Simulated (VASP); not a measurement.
# SnO (P4/nmm) in VASP: further runs

Runs on SnO. Level: LDA. Tasks: single point.

All numbers are computed with VASP 6.6.1; they aren't measurements. Logs are shortened: lines on timing, memory, paths and dates and some standing lists are left out, and cuts for length are marked.

## Step 1: The cell of the first run

It takes space group P4/nmm (No. 129, tetragonal). The conventional cell has a = 3.875 Å, b = 3.875 Å, c = 4.841 Å, α = 90.00°, β = 90.00°, γ = 90.00°. Sn (site symmetry 4mm) has 4 O at 2.25 Å within 3.0 Å. Within 3.0 Å of O (site symmetry -4m2) lie 4 Sn at 2.25 Å and 4 O at 2.74 Å.

## Step 2: Single point, LDA

Input file INCAR:

```
SYSTEM = SnO
PREC     = Accurate       ! precision mode
ENCUT    = 600            ! plane-wave cutoff, eV
EDIFF    = 1E-6           ! SCF threshold, eV
ISMEAR   = -1             ! smearing method
SIGMA    = 0.02           ! smearing width, eV
LREAL    = .False.        ! projectors in reciprocal space
LASPH    = .True.         ! aspherical terms in the spheres
NELM     = 120            ! most SCF steps
ALGO     = Normal         ! electronic algorithm
ISIF     = 2              ! what is computed and relaxed
LWAVE    = .False.        ! write WAVECAR
LCHARG   = .False.        ! write CHGCAR
GGA      = CA             ! functional
NBANDS   = 28             ! bands
GGA_COMPAT= .False.
```

Input file KPOINTS:

```
Automatic mesh
0
Gamma
  6 6 4
  0 0 0
```

Input file POSCAR:

```
SnO
1.0
    3.8745720000      0.0000000000      0.0000000000
    0.0000000000      3.8745720000      0.0000000000
    0.0000000000      0.0000000000      4.8408000000
Sn O
2 2
Direct
    0.5000000000      0.0000000000      0.2369000000
    0.0000000000      0.5000000000      0.7631000000
    0.0000000000      0.0000000000      0.0000000000
    0.5000000000      0.5000000000      0.0000000000
```

Potentials or basis: VASP PAW LDA potentials, release 64 (Sn_d, O).

Command:

```
$ cat potpaw_LDA.64/Sn_d/POTCAR potpaw_LDA.64/O/POTCAR > POTCAR
$ mpirun -np 1 vasp_std > vasp.out
```

OUTCAR:

```text
SYSTEM = SnO
   PREC = Accurate
   ENCUT = 600
   EDIFF = 1E-6
   ISMEAR = -1
   LREAL = .False.
   LASPH = .True.
   NELM = 120
   ISIF = 2
   GGA = CA

 ion  position               nearest neighbor table
   1  0.500  0.000  0.237-   3 2.25   4 2.25   4 2.25   3 2.25   2 3.57   2 3.57   2 3.57   2 3.57
                             2 3.74   2 3.74   2 3.74   2 3.74
   2  0.000  0.500  0.763-   3 2.25   4 2.25   3 2.25   4 2.25   1 3.57   1 3.57   1 3.57   1 3.57
                             1 3.74   1 3.74   1 3.74   1 3.74
   3  0.000  0.000  0.000-   1 2.25   2 2.25   2 2.25   1 2.25
   4  0.500  0.500  0.000-   1 2.25   2 2.25   1 2.25   2 2.25

  LATTYP: Found a simple tetragonal cell.
 ALAT       =     3.8745720000
 C/A-ratio  =     1.2493767053

  Lattice vectors:

 A1 = (   3.8745720000,   0.0000000000,   0.0000000000)
 A2 = (   0.0000000000,   3.8745720000,   0.0000000000)
 A3 = (   0.0000000000,   0.0000000000,   4.8408000000)

Analysis of symmetry for initial positions (statically):
=====================================================================
 Subroutine PRICEL returns:
 Original cell was already a primitive cell.

 Routine SETGRP: Setting up the symmetry group for a
 simple tetragonal supercell.

 Subroutine GETGRP returns: Found 16 space group operations
 (whereof  8 operations were pure point group operations)
 out of a pool of 16 trial point group operations.

The static configuration has the point symmetry D_2d.
 The point group associated with its full space group is D_4h.

Analysis of symmetry for dynamics (positions and initial velocities):
=====================================================================
 Subroutine PRICEL returns:
 Original cell was already a primitive cell.

 Routine SETGRP: Setting up the symmetry group for a
 simple tetragonal supercell.

 Subroutine GETGRP returns: Found 16 space group operations
 (whereof  8 operations were pure point group operations)
 out of a pool of 16 trial point group operations.

The dynamic configuration has the point symmetry D_2d.
 The point group associated with its full space group is D_4h.

 Subroutine INISYM returns: Found 16 space group operations
 (whereof  8 operations are pure point group operations),
 and found     1 'primitive' translations

----------------------------------------------------------------------------------------

                                     Primitive cell

  volume of cell :      72.6716

  direct lattice vectors                    reciprocal lattice vectors
[... 88 lines left out ...]
   LASPH  =      T    aspherical Exc in radial PAW
   ENCUT  =  600.0 eV  44.10 Ry    6.64 a.u.   7.74  7.74  9.67*2*pi/ulx,y,z
   NELM   =    120;   NELMIN=  2; NELMDL= -5     # of ELM steps
   EDIFF  = 0.1E-05   stopping-criterion for ELM
   LREAL  =      F    real-space projection
   EDIFFG = 0.1E-04   stopping-criterion for IOM
   NSW    =      0    number of steps for IOM
   IBRION =     -1    ionic relax: 0-MD 1-quasi-New 2-CG
   NFREE  =      0    steps in history (QN), initial steepest desc. (CG)
   ISIF   =      2    stress and relaxation
   ISYM   =      2    0-nonsym 1-usesym 2-fastsym
   POTIM  = 0.5000    time-step for ionic-motion
   TEBEG  =    0.0;   TEEND  =   0.0 temperature during run
   PSTRESS=    0.0 pullay stress
   NELECT =      40.0000    total number of electrons
   NUPDOWN=      -1.0000    fix difference up-down
   EMIN   =  10.00;   EMAX   =-10.00  energy-range for DOS
   EFERMI =   0.00;   METHOD = LEGACY
   ISMEAR =    -1;   SIGMA  =   0.02  broadening in eV -4-tet -1-fermi 0-gaus
   EFERMI_NEDOS =   21; number of points for ismear=-14 and -15
   IALGO  =     38    algorithm
   IMIX   =      4    mixing-type and parameters
     AMIX     =   0.40;   BMIX     =  1.00
     AMIX_MAG =   1.60;   BMIX_MAG =  1.00
  volume/ion in A,a.u.               =      18.17       122.60
  Fermi-wavevector in a.u.,A,eV,Ry     =   1.341652  2.535355 24.490905  1.800031
  Thomas-Fermi vector in A             =   2.469869
   LORBIT       =      0    0 simple, 1 ext, 2 COOP (PROOUT), +10 PAW based schemes
   GGA     = CA    functional components
   LHFCALC =     F    Hartree Fock is set to
   AEXX    =    0.0000 exact exchange contribution
   IVDW    =     0    specifies the selected vdW correction
   LEPSILON=     F    determine dielectric tensor
   LRPA    =     F    only Hartree local field effects (RPA)
 non-spin polarized calculation
  energy-cutoff  :      600.00
  volume of cell :       72.67
 maximum number of plane-waves:      2444
 NGX is ok and might be reduce to    32

 number of electron      39.9999994 magnetization

 Free energy of the ion-electron system (eV)
  ---------------------------------------------------
  ext. energy  EPLUGINS =         0.00000000
  ---------------------------------------------------
  free energy    TOTEN  =       -25.64224303 eV

  energy without entropy =      -25.64224091  energy(sigma->0) =      -25.64224197

 E-fermi :   6.3559     XC(G=0): -10.4864

 val. band max:        6.1736522483   @ k =   0.0000   0.0000   0.0000
 cond. band min:       6.5272759277   @ k =   0.5000   0.5000   0.0000
 fundamental gap:      0.3536236795
 Fermi energy:         6.3559325341

 k-point     1 :       0.0000    0.0000    0.0000
  band No.  band energies     occupation
      1     -15.3746      2.00000
      2     -15.0154      2.00000
      3     -15.0154      2.00000
      4     -15.0021      2.00000
      5     -14.9689      2.00000
      6     -14.9673      2.00000
[... 733 lines left out ...]
     27      15.2455      0.00000
     28      15.2455      0.00000

 [... further k-points ...]
[... 5 lines left out ...]
  --------------------------------------------------------------------------------------
  -------------------------------------------------------------------------------------
  Total       -2.9721794     -2.9721794     -1.8235035      0.0000000      0.0000000      0.0000000
  in kB      -65.5271062    -65.5271062    -40.2024546      0.0000000      0.0000000      0.0000000
  external PRESSURE =     -57.0855557 kB  Pullay stress =       0.0000000 kB

 VOLUME and BASIS-vectors are now :
 -----------------------------------------------------------------------------
  energy-cutoff  :      600.00
  volume of cell :       72.67
      direct lattice vectors                 reciprocal lattice vectors
     3.874572000  0.000000000  0.000000000     0.258093023  0.000000000  0.000000000
     0.000000000  3.874572000  0.000000000     0.000000000  0.258093023  0.000000000
     0.000000000  0.000000000  4.840800000     0.000000000  0.000000000  0.206577425

 POSITION                                       TOTAL-FORCE (eV/Angst)
 -----------------------------------------------------------------------------------
      1.93729      0.00000      1.14679        -0.000000      0.000000     -0.430373
      0.00000      1.93729      3.69401         0.000000     -0.000000      0.430373
      0.00000      0.00000      0.00000         0.000000      0.000000     -0.000000
      1.93729      1.93729      0.00000         0.000000     -0.000000     -0.000000
 -----------------------------------------------------------------------------------
    total drift:                                0.000000     -0.000000     -0.000000

  FREE ENERGIE OF THE ION-ELECTRON SYSTEM (eV)
  ---------------------------------------------------
  free  energy   TOTEN  =       -25.6422430338 eV

  energy  without entropy=      -25.6422409079  energy(sigma->0) =      -25.64224197
```

OSZICAR:

```text
N       E                     dE             d eps       ncg     rms          rms(c)
DAV:   1     0.433517357010E+03    0.43352E+03   -0.21452E+04  1724   0.234E+03
DAV:   2     0.409376994717E+02   -0.39258E+03   -0.37709E+03  1712   0.570E+02
DAV:   3    -0.258790841353E+02   -0.66817E+02   -0.65312E+02  1936   0.190E+02
DAV:   4    -0.292154414695E+02   -0.33364E+01   -0.33171E+01  1956   0.450E+01
DAV:   5    -0.292923222171E+02   -0.76881E-01   -0.76870E-01  1812   0.756E+00    0.113E+01
DAV:   6    -0.258027237972E+02    0.34896E+01   -0.17195E+01  2712   0.463E+01    0.526E+00
DAV:   7    -0.257000965609E+02    0.10263E+00   -0.21664E+00  1976   0.888E+00    0.243E+00
DAV:   8    -0.256558792392E+02    0.44217E-01   -0.35393E-01  1916   0.372E+00    0.769E-01
DAV:   9    -0.256418534561E+02    0.14026E-01   -0.43785E-02  2716   0.205E+00    0.227E-01
DAV:  10    -0.256427274107E+02   -0.87395E-03   -0.69903E-03  2420   0.730E-01    0.154E-01
DAV:  11    -0.256422223164E+02    0.50509E-03   -0.21835E-03  2576   0.410E-01    0.169E-02
DAV:  12    -0.256422447520E+02   -0.22436E-04   -0.23779E-04  1712   0.923E-02    0.229E-02
DAV:  13    -0.256422433976E+02    0.13544E-05   -0.11325E-05  2172   0.250E-02    0.574E-03
DAV:  14    -0.256422430338E+02    0.36375E-06   -0.14282E-06   988   0.866E-03
   1 F= -.25642243E+02 E0= -.25642242E+02  d E =-.212599E-05
```

It took 45 s on 1 thread of Intel Xeon (Emerald Rapids), shared host; peak memory 0.2 GiB.

What came out:

```
Free energy            : -25.6422 eV
Pressure               : -5.7 GPa
Largest force          : 0.430 eV/Å
Band gap on the k mesh : 0.35 eV (least direct gap 2.00 eV)
```

Forces in eV/Å, atoms in the order of the input:
```
Sn   0.000  0.000 -0.430
Sn   0.000  0.000  0.430
O    0.000  0.000  0.000
O    0.000  0.000  0.000
```

Caveat: the cell stands under tension; semilocal functionals underestimate gaps, and a narrow one can read as zero; spin-orbit coupling is left out, which moves the levels of the heavy elements. A k mesh can miss the band edges.

## Step 3: Single point, LDA

This run uses another cell than the first one, of 17.23 Å³/atom.

Input file INCAR:

```
  ALGO = Normal
  EDIFF = 1E-6
  ENCUT = 600
  GGA_COMPAT = False
  ISIF = 2
  ISMEAR = -1
  LASPH = True
  LCHARG = True
  LELF = True
  LREAL = False
  LVHAR = True
  LWAVE = False
  NBANDS = 28
  NELM = 120
  PREC = Accurate
  SIGMA = 0.02
```

Input file KPOINTS:

```
k-points
0
Gamma
  6 6 4
```

Changes to POSCAR since step 2:

```diff
@@ -2,4 +2,4 @@
 1.0
-    3.8745720000      0.0000000000      0.0000000000
-    0.0000000000      3.8745720000      0.0000000000
+    3.7732760000      0.0000000000      0.0000000000
+    0.0000000000      3.7732760000      0.0000000000
     0.0000000000      0.0000000000      4.8408000000
```

Potentials or basis: VASP PAW LDA potentials, release 64 (Sn_d, O).

Command:

```
$ cat potpaw_LDA.64/Sn_d/POTCAR potpaw_LDA.64/O/POTCAR > POTCAR
$ mpirun -np 1 vasp_std > vasp.out
```

It took 54 s on 1 thread of Intel Xeon 8481C, shared host; peak memory 0.19 GiB.

Results (log left out):

```
Free energy            : -25.7223 eV
Pressure               : -0.6 GPa
Largest force          : 0.163 eV/Å
Band gap on the k mesh : 0.05 eV (least direct gap 1.97 eV)
```

Forces on the atoms (eV/Å):
```
Sn   0.000  0.000  0.163
Sn   0.000  0.000 -0.163
O    0.000  0.000  0.000
O    0.000  0.000  0.000
```

Stress tensor (GPa, compression positive):
```
-0.45  0.00  0.00
 0.00 -0.45  0.00
 0.00  0.00 -0.96
```

Levels at points of the mesh, in eV from the valence-band top:
| k point | band 16 | band 17 | band 18 | band 19 | band 20 | band 21 | band 22 | band 23 | band 24 | band 25 |
| --- | --- | --- | --- | --- | --- | --- | --- | --- | --- | --- |
| (0.00, 0.00, 0.00) | -6.51 | -3.61 | -3.29 | -3.29 | 0.00 | 2.10 | 4.14 | 4.73 | 4.73 | 5.58 |
| (0.50, 0.00, 0.00) | -5.22 | -5.03 | -5.03 | -2.78 | -2.78 | 3.13 | 3.13 | 5.92 | 5.92 | 5.94 |
| (0.50, 0.50, 0.00) | -5.37 | -2.61 | -2.61 | -1.92 | -1.92 | 0.05 | 0.05 | 4.34 | 4.34 | 7.16 |
| (0.00, 0.00, 0.50) | -3.68 | -3.31 | -3.31 | -3.11 | -2.32 | 1.53 | 2.92 | 2.92 | 3.71 | 7.77 |
| (0.50, 0.00, 0.50) | -5.67 | -5.00 | -5.00 | -1.79 | -1.79 | 2.53 | 2.53 | 5.44 | 5.44 | 6.61 |
| (0.50, 0.50, 0.50) | -5.82 | -2.72 | -2.72 | -2.61 | -2.61 | 2.33 | 2.33 | 3.97 | 3.97 | 5.57 |

Caveat: semilocal functionals underestimate gaps, and a narrow one can read as zero; spin-orbit coupling is left out, which moves the levels of the heavy elements.
